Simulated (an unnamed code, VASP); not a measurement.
## Two plane-wave programs on HfS2

```
Hf S
1.0
     3.63966    0.00000    0.00000
    -1.81983    3.15204    0.00000
     0.00000    0.00000    6.05556
Hf S
1 2
Direct
  0.00000 0.00000 0.00000
  0.66667 0.33333 0.76395
  0.33333 0.66667 0.23605
```

Alike in both runs: task relaxation of cell and atoms; functional r2SCAN; k mesh 12 × 12 × 6; occupations gaussian, width 0.02 eV; no spin polarisation.

|  | VASP | unnamed code |
| --- | --- | --- |
| version | VASP 6.6.1 | unnamed code |
| potentials or method | VASP PAW PBE potentials, release 64 (Hf_pv, S) | scalar-relativistic, plane waves, PAW |
| plane-wave cutoff (eV) | 550 | 500 |
| valence electrons in the cell | 22 | 38 |

```csv
,VASP,unnamed code,unnamed code less VASP
"gap on the k mesh at the Fermi level, each at its own relaxed structure (eV)",1.56,1.55,-0.010
relaxed volume (Å³/atom),23.37,23.56,+0.193
relaxed length of the cell vector where the two differ most in proportion (Å),6.116,6.135,+0.0188
```

VASP's potentials were made for PBE, not for r2SCAN. VASP's potentials hold 22 valence electrons a cell and the unnamed code's 38, so a difference there can come from the potentials and not from the codes.

Spin-orbit coupling is off throughout.

Cost of the runs:

- unnamed code: 137 s of wall time on 1 thread of an Arm Neoverse V1, started by `dft run input.yaml --threads 1 --pin off --max-ram 2560MiB --backend cpu --events-out ev --progress --plain --runs-dir out`.

Each time is that of a single run on a shared host, so it is rough. The unnamed code's time covers its whole relaxation, of 7 steps. The unnamed code was a development build. These times show the scale of the cost.
